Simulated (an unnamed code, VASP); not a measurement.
**Two plane-wave programs on ZrTi3C4**

```
Zr Ti C
1.0
     3.13790    0.00000    0.00000
     0.00000    4.44705    0.00000
     0.00000    0.00000    6.27474
Zr Ti C
1 3 4
Direct
  0.50000 0.50000 0.50000
  0.00000 0.00000 0.24413
  0.00000 0.00000 0.75587
  0.50000 0.50000 0.00000
  0.00000 0.50000 0.76284
  0.50000 0.00000 0.00000
  0.00000 0.50000 0.23716
  0.50000 0.00000 0.50000
```

Alike in both runs: functional PBE; k mesh 12 × 8 × 6; occupations gaussian, width 0.1 eV; no spin polarisation.

The unnamed code relaxed the structure, and its values are those at the end. VASP's run is a single point on that final structure, the one shown.

|  | VASP | unnamed code |
| --- | --- | --- |
| version | VASP 6.6.1 | unnamed code |
| potentials or method | VASP PAW PBE potentials, release 64 (Zr_sv, Ti_sv, C) | scalar-relativistic, plane waves, PAW |
| plane-wave cutoff (eV) | 520 | 420 |
| valence electrons in the cell | 64 | 64 |

|  | VASP | unnamed code | unnamed code less VASP |
| --- | --- | --- | --- |
| gap on the k mesh at the Fermi level (eV) | none | none | - |
| pressure (GPa) | 0.2 | 0.0 | -0.25 |

A gap of «none» marks a metal or a gap that the smearing closes. With one functional, cell and mesh, what is left measures potentials, basis and numerics.

Run times:

|  | unnamed code | VASP |
| --- | --- | --- |
| wall time | 189 s | not given |
| run on | 1 thread | 1 core |
| processor | Arm Neoverse V1 | Intel Xeon 6975P-C (Granite Rapids) |
| launch command | `dft run input.yaml --threads 1 --pin off --max-ram 2560MiB --backend cpu --events-out ev --progress --plain --runs-dir out` | `mpirun -np 1 vasp_std > vasp.out` |

Each time is that of a single run on a shared host, so it is rough. The unnamed code's time covers its whole relaxation, of 6 steps. The unnamed code was a development build.
